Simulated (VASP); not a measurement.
# Ir3O in VASP: notebook

Runs on Ir3O. Level: PBE. Tasks: single point.

Program: VASP 6.6.1. These are calculated values, not measurements. Logs are shortened: lines on timing, memory, paths and dates and some standing lists are left out, and cuts for length are marked.

**1. The cell of the first run**

The cell holds a slab with vacuum, 4 atoms: a = 2.715 Å, b = 2.715 Å, c = 44.000 Å, α = 90.00°, β = 90.00°, γ = 120.00°.

**2. Single point, PBE**

Input file INCAR:

```
PREC     = Accurate       # precision mode
ENCUT    = 520            # plane-wave cutoff, eV
EDIFF    = 1E-6           # SCF threshold, eV
ISMEAR   = -1             # smearing method
SIGMA    = 0.1            # smearing width, eV
LREAL    = False          # projectors in reciprocal space
LASPH    = True           # aspherical terms in the spheres
NELM     = 120            # most SCF steps
ALGO     = Normal         # electronic algorithm
ISIF     = 2              # what is computed and relaxed
LWAVE    = False          # write WAVECAR
LCHARG   = True           # write CHGCAR
GGA      = PE             # functional
LELF     = True           # ELF
LVHAR    = True         
NBANDS   = 24             # bands
GGA_COMPAT= False        
NELMDL   = -8
```

Input file KPOINTS:

```
Automatic mesh
0
Gamma
  4 4 1
```

Input file POSCAR:

```
Ir3O
1.0
    2.7145829330      0.0000000000      0.0000000000
   -1.3572914665      2.3508977806      0.0000000000
    0.0000000000      0.0000000000     44.0000000000
Ir O
3 1
Direct
    0.0000000000      0.0000000000      0.4496261909
    0.3333333333      0.6666666667      0.5000000000
    0.6666666667      0.3333333333      0.5503738091
    0.0000000000      0.0000000000      0.5799192636
```

Potentials or basis: VASP PAW PBE potentials, release 64 (Ir, O).

On the command line:

```sh
$ cat potpaw_PBE.64/Ir/POTCAR potpaw_PBE.64/O/POTCAR > POTCAR
$ mpirun -np 1 vasp_std > vasp.out
```

OUTCAR:

```text
PREC = Accurate
   ENCUT = 520
   EDIFF = 1E-6
   ISMEAR = -1
   LREAL = False
   LASPH = True
   NELM = 120
   ISIF = 2
   GGA = PE
   NELMDL = -8

 ion  position               nearest neighbor table
   1  0.000  0.000  0.450-   2 2.71   2 2.71   2 2.71
   2  0.333  0.667  0.500-   3 2.71   1 2.71   3 2.71   1 2.71   1 2.71   3 2.71
   3  0.667  0.333  0.550-   4 2.04   4 2.04   4 2.04   2 2.71   2 2.71   2 2.71
   4  0.000  0.000  0.580-   3 2.04   3 2.04   3 2.04

  LATTYP: Found a hexagonal cell.
 ALAT       =     2.7145829330
 C/A-ratio  =    16.2087514311

  Lattice vectors:

 A1 = (   2.7145829330,   0.0000000000,   0.0000000000)
 A2 = (  -1.3572914665,   2.3508977806,   0.0000000000)
 A3 = (   0.0000000000,   0.0000000000,  44.0000000000)

Analysis of symmetry for initial positions (statically):
=====================================================================
 Subroutine PRICEL returns:
 Original cell was already a primitive cell.

 Routine SETGRP: Setting up the symmetry group for a
 hexagonal supercell.

 Subroutine GETGRP returns: Found  6 space group operations
 (whereof  6 operations were pure point group operations)
 out of a pool of 24 trial point group operations.

The static configuration has the point symmetry C_3v.

Analysis of symmetry for dynamics (positions and initial velocities):
=====================================================================
 Subroutine PRICEL returns:
 Original cell was already a primitive cell.

 Routine SETGRP: Setting up the symmetry group for a
 hexagonal supercell.

 Subroutine GETGRP returns: Found  6 space group operations
 (whereof  6 operations were pure point group operations)
 out of a pool of 24 trial point group operations.

The dynamic configuration has the point symmetry C_3v.

 Subroutine INISYM returns: Found  6 space group operations
 (whereof  6 operations are pure point group operations),
 and found     1 'primitive' translations

----------------------------------------------------------------------------------------

                                     Primitive cell

  volume of cell :     280.7951

  direct lattice vectors                    reciprocal lattice vectors
     2.714582933  0.000000000  0.000000000     0.368380714  0.212684705  0.000000000
    -1.357291466  2.350897781  0.000000000     0.000000000  0.425369409  0.000000000
     0.000000000  0.000000000 44.000000000     0.000000000  0.000000000  0.022727273

  length of vectors
     2.714582933  2.714582933 44.000000000     0.425369409  0.425369409  0.022727273

  position of ions in fractional coordinates (direct lattice)
     0.000000000  0.000000000  0.449626191
     0.333333333  0.666666667  0.500000000
     0.666666667  0.333333333  0.550373809
     0.000000000  0.000000000  0.579919264

  ion indices of the primitive-cell ions
   primitive index   ion index
                 1           1
                 2           2
                 3           3
                 4           4

----------------------------------------------------------------------------------------

 KPOINTS: Automatic mesh

Automatic generation of k-mesh.
 Grid dimensions read from file:
 generate k-points for:    4    4    1

 Generating k-lattice:

  Cartesian coordinates                     Fractional coordinates (reciprocal lattice)
     0.092095179  0.053171176  0.000000000     0.250000000  0.000000000  0.000000000
     0.000000000  0.106342352  0.000000000     0.000000000  0.250000000  0.000000000
     0.000000000  0.000000000  0.022727273     0.000000000  0.000000000  1.000000000

  Length of vectors
     0.106342352  0.106342352  0.022727273

  Shift w.r.t. Gamma in fractional coordinates (k-lattice)
     0.000000000  0.000000000  0.000000000

 Subroutine IBZKPT returns following result:
 ===========================================

 Found      4 irreducible k-points:

 Following reciprocal coordinates:
            Coordinates               Weight
  0.000000  0.000000  0.000000      1.000000
  0.250000  0.000000  0.000000      6.000000
  0.500000  0.000000  0.000000      3.000000
  0.250000  0.250000  0.000000      6.000000
   k-points           NKPTS =      4   k-points in BZ     NKDIM =      4   number of bands    NBANDS=     24
   number of dos      NEDOS =    301   number of ions     NIONS =      4
   total plane-waves  NPLWV = 134400
   dimension x,y,z NGX =    20 NGY =   20 NGZ =  336
   dimension x,y,z NGXF=    40 NGYF=   40 NGZF=  672
   ions per type =               3   1
   NGX,Y,Z   is equivalent  to a cutoff of  12.25, 12.25, 12.70 a.u.
   NGXF,Y,Z  is equivalent  to a cutoff of  24.50, 24.50, 25.39 a.u.
 SYSTEM =  unknown system
   PREC   = accura    normal or accurate (medium, high low for compatibility)
   ISTART =      0    job   : 0-new  1-cont  2-samecut
   ICHARG =      2    charge: 1-file 2-atom 10-const
   ISPIN  =      1    spin polarized calculation?
   LNONCOLLINEAR =      F non collinear calculations
   LSORBIT =      F    spin-orbit coupling
   LASPH  =      T    aspherical Exc in radial PAW
   ENCUT  =  520.0 eV  38.22 Ry    6.18 a.u.   5.05  5.05 81.81*2*pi/ulx,y,z
   NELM   =    120;   NELMIN=  2; NELMDL= -8     # of ELM steps
   EDIFF  = 0.1E-05   stopping-criterion for ELM
   LREAL  =      F    real-space projection
   EDIFFG = 0.1E-04   stopping-criterion for IOM
   NSW    =      0    number of steps for IOM
   IBRION =     -1    ionic relax: 0-MD 1-quasi-New 2-CG
   NFREE  =      0    steps in history (QN), initial steepest desc. (CG)
   ISIF   =      2    stress and relaxation
   ISYM   =      2    0-nonsym 1-usesym 2-fastsym
   POTIM  = 0.5000    time-step for ionic-motion
   TEBEG  =    0.0;   TEEND  =   0.0 temperature during run
   PSTRESS=    0.0 pullay stress
   NELECT =      33.0000    total number of electrons
   NUPDOWN=      -1.0000    fix difference up-down
   EMIN   =  10.00;   EMAX   =-10.00  energy-range for DOS
   EFERMI =   0.00;   METHOD = LEGACY
   ISMEAR =    -1;   SIGMA  =   0.10  broadening in eV -4-tet -1-fermi 0-gaus
   EFERMI_NEDOS =   21; number of points for ismear=-14 and -15
   IALGO  =     38    algorithm
   IMIX   =      4    mixing-type and parameters
     AMIX     =   0.40;   BMIX     =  1.00
     AMIX_MAG =   1.60;   BMIX_MAG =  1.00
  volume/ion in A,a.u.               =      70.20       473.72
  Fermi-wavevector in a.u.,A,eV,Ry     =   0.801893  1.515358  8.748982  0.643032
  Thomas-Fermi vector in A             =   1.909467
   LORBIT       =      0    0 simple, 1 ext, 2 COOP (PROOUT), +10 PAW based schemes
   GGA     = PE    functional components
   LHFCALC =     F    Hartree Fock is set to
   AEXX    =    0.0000 exact exchange contribution
   IVDW    =     0    specifies the selected vdW correction
   LEPSILON=     F    determine dielectric tensor
   LRPA    =     F    only Hartree local field effects (RPA)
 non-spin polarized calculation
  energy-cutoff  :      520.00
  volume of cell :      280.80
 maximum number of plane-waves:      7602
   NGX = 11   NGY = 11   NGZ =163

 number of electron      33.0000005 magnetization

 Free energy of the ion-electron system (eV)
  ---------------------------------------------------
  ext. energy  EPLUGINS =         0.00000000
  ---------------------------------------------------
  free energy    TOTEN  =       -31.03669201 eV

  energy without entropy =      -30.91624626  energy(sigma->0) =      -30.97646913

 E-fermi :  -3.5231     XC(G=0):  -2.8263

 val. band max:       -3.6361626878   @ k =   0.5000   0.0000   0.0000
 cond. band min:      -3.4330030168   @ k =   0.5000   0.0000   0.0000
 fundamental gap:      0.2031596710
 Fermi energy:        -3.5231202938

 k-point     1 :       0.0000    0.0000    0.0000
  band No.  band energies     occupation
      1     -24.0488      2.00000
      2     -13.5666      2.00000
      3     -12.4386      2.00000
      4     -11.1148      2.00000
      5      -9.5612      2.00000
      6      -9.5612      2.00000
      7      -8.0057      2.00000
      8      -7.1678      2.00000
      9      -7.1678      2.00000
     10      -6.9185      2.00000
     11      -6.2668      2.00000
     12      -6.2668      2.00000
     13      -6.1433      2.00000
     14      -5.9796      2.00000
     15      -5.9796      2.00000
     16      -4.5160      1.99990
     17      -4.5160      1.99990
     18      -3.6909      1.68531
     19      -3.3859      0.40463
     20      -3.3859      0.40463
     21      -2.4700      0.00005
     22      -2.4700      0.00005
     23       1.7530      0.00000
     24       2.2904      0.00000

 k-point     2 :       0.2500    0.0000    0.0000
  band No.  band energies     occupation
      1     -23.5871      2.00000
      2     -12.1707      2.00000
      3     -11.1279      2.00000
      4     -10.3310      2.00000
      5      -9.6630      2.00000
      6      -9.0872      2.00000
      7      -8.9907      2.00000
      8      -8.1535      2.00000
      9      -7.4181      2.00000
     10      -6.9738      2.00000
     11      -6.5822      2.00000
     12      -6.4100      2.00000
     13      -6.0969      2.00000
     14      -5.5152      2.00000
     15      -5.1553      2.00000
     16      -4.7213      1.99999
     17      -3.9776      1.97898
     18      -3.8417      1.92060
     19      -3.2462      0.11797
     20      -2.1532      0.00000
     21      -2.0214      0.00000
     22       0.3997      0.00000
     23       3.3751      0.00000
     24       4.2711      0.00000

 k-point     3 :       0.5000    0.0000    0.0000
  band No.  band energies     occupation
      1     -23.1605      2.00000
      2     -12.4037      2.00000
      3     -10.8782      2.00000
      4     -10.7863      2.00000
      5      -9.9497      2.00000
      6      -9.4434      2.00000
      7      -9.3383      2.00000
      8      -7.9285      2.00000
      9      -7.6850      2.00000
     10      -6.8470      2.00000
     11      -6.1609      2.00000
     12      -5.7641      2.00000
     13      -4.0233      1.98664
     14      -3.6362      1.51183
     15      -3.4330      0.57762
     16      -2.8378      0.00211
     17      -2.3514      0.00002
     18      -2.0288      0.00000
     19      -1.5928      0.00000
     20      -1.0405      0.00000
     21      -0.0620      0.00000
     22       2.3477      0.00000
     23       3.7524      0.00000
     24       4.1369      0.00000

 k-point     4 :       0.2500    0.2500    0.0000
  band No.  band energies     occupation
      1     -23.1430      2.00000
      2     -11.3450      2.00000
      3     -10.8168      2.00000
      4     -10.0714      2.00000
      5      -9.3712      2.00000
      6      -8.9467      2.00000
      7      -8.6783      2.00000
      8      -8.5148      2.00000
      9      -8.0442      2.00000
     10      -7.5292      2.00000
     11      -6.4417      2.00000
     12      -6.3394      2.00000
     13      -5.6424      2.00000
     14      -5.0577      2.00000
     15      -4.5448      1.99993
     16      -3.7721      1.84681
     17      -3.0290      0.01419
     18      -2.2530      0.00001
     19      -2.0625      0.00000
     20      -0.0768      0.00000
     21       1.2560      0.00000
     22       3.5964      0.00000
     23       5.0760      0.00000
     24       5.7704      0.00000

------------------------ aborting loop because EDIFF is reached ----------------------------------------

  FORCE on cell =-STRESS in cart. coord.  units (eV):
  Direction    XX          YY          ZZ          XY          YZ          ZX
  --------------------------------------------------------------------------------------
  -------------------------------------------------------------------------------------
  Total        1.1553887      1.1553887      3.2139469      0.0000000      0.0000000      0.0000000
  in kB        6.5924854      6.5924854     18.3383282      0.0000000      0.0000000      0.0000000
  external PRESSURE =      10.5077663 kB  Pullay stress =       0.0000000 kB

 VOLUME and BASIS-vectors are now :
 -----------------------------------------------------------------------------
  energy-cutoff  :      520.00
  volume of cell :      280.80
      direct lattice vectors                 reciprocal lattice vectors
     2.714582933  0.000000000  0.000000000     0.368380714  0.212684705  0.000000000
    -1.357291466  2.350897781  0.000000000     0.000000000  0.425369409  0.000000000
     0.000000000  0.000000000 44.000000000     0.000000000  0.000000000  0.022727273

 POSITION                                       TOTAL-FORCE (eV/Angst)
 -----------------------------------------------------------------------------------
      0.00000      0.00000     19.78355         0.000000      0.000000     -0.262148
     -0.00000      1.56727     22.00000        -0.000000      0.000000     -0.208625
      1.35729      0.78363     24.21645         0.000000     -0.000000     -0.791455
      0.00000      0.00000     25.51645        -0.000000     -0.000000      1.262228
 -----------------------------------------------------------------------------------
    total drift:                               -0.000000     -0.000000     -0.000108

  FREE ENERGIE OF THE ION-ELECTRON SYSTEM (eV)
  ---------------------------------------------------
  free  energy   TOTEN  =       -31.0366920084 eV

  energy  without entropy=      -30.9162462596  energy(sigma->0) =      -30.97646913
```

Run time: 55 s. Hardware: 1 thread of Intel Xeon 6975P-C (Granite Rapids), shared host; peak memory 0.36 GiB.

Results:

| Item | Value |
| --- | --- |
| Free energy | -31.0367 eV |
| Largest force | 1.262 eV/Å |
| Band gap on the k mesh | zero (an odd number of electrons rules out a gap without spin polarisation) |

Forces on the atoms (eV/Å):
```
Ir   0.000  0.000 -0.262
Ir   0.000  0.000 -0.209
Ir   0.000  0.000 -0.791
O    0.000  0.000  1.262
```

Levels at points of the mesh, in eV from the Fermi level:
| k point | band 14 | band 15 | band 16 | band 17 | band 18 | band 19 | band 20 | band 21 |
| --- | --- | --- | --- | --- | --- | --- | --- | --- |
| (0.00, 0.00, 0.00) | -2.46 | -2.46 | -0.99 | -0.99 | -0.17 | 0.14 | 0.14 | 1.05 |
| (0.50, 0.00, 0.00) | -0.11 | 0.09 | 0.69 | 1.17 | 1.49 | 1.93 | 2.48 | 3.46 |

Caveat: the k points lie up to 0.67 Å⁻¹ apart, too coarse for converged energies and pressures of a metal; spin-orbit coupling is left out, which moves the levels of the heavy elements; an odd number of electrons without spin polarisation forces a metal; a magnetic or distorted state may lie lower.

**3. Single point, PBE**

Input file INCAR:

```
SYSTEM = Ir3O
PREC = Accurate
ENCUT = 520
EDIFF = 1E-6
ISMEAR = -1
SIGMA = 0.1
LREAL = .False.
LASPH = .True.
NELM = 120
ALGO = Normal
ISIF = 2
LWAVE = .False.
LCHARG = .False.
GGA = PE
NBANDS = 24
GGA_COMPAT = .False.
NELMDL = -8
```

Input file KPOINTS:

```
Automatic mesh
0
Gamma
  4 4 1
  0 0 0
```

POSCAR is that of step 2.

Potentials or basis: VASP PAW PBE potentials, release 64 (Ir, O).

On the command line:

```sh
$ cat potpaw_PBE.64/Ir/POTCAR potpaw_PBE.64/O/POTCAR > POTCAR
$ mpirun -np 1 vasp_std > vasp.out
```

It took 53 s on 1 thread of Intel Xeon 6975P-C (Granite Rapids), shared host; peak memory 0.36 GiB.

It converged, with:

```
Free energy            : -31.0367 eV
Largest force          : 1.262 eV/Å
Band gap on the k mesh : zero (an odd number of electrons rules out a gap without spin polarisation)
```

Forces in eV/Å, atoms in the order of the input:
```
Ir   0.000  0.000 -0.262
Ir   0.000  0.000 -0.209
Ir   0.000  0.000 -0.791
O    0.000  0.000  1.262
```

Levels at points of the mesh, in eV from the Fermi level:
| k point | band 15 | band 16 | band 17 | band 18 | band 19 | band 20 |
| --- | --- | --- | --- | --- | --- | --- |
| (0.00, 0.00, 0.00) | -2.46 | -0.99 | -0.99 | -0.17 | 0.14 | 0.14 |
| (0.50, 0.00, 0.00) | 0.09 | 0.69 | 1.17 | 1.49 | 1.93 | 2.48 |

Caveat: the k points lie up to 0.67 Å⁻¹ apart, too coarse for converged energies and pressures of a metal; spin-orbit coupling is left out, which moves the levels of the heavy elements; an odd number of electrons without spin polarisation forces a metal; a magnetic or distorted state may lie lower.
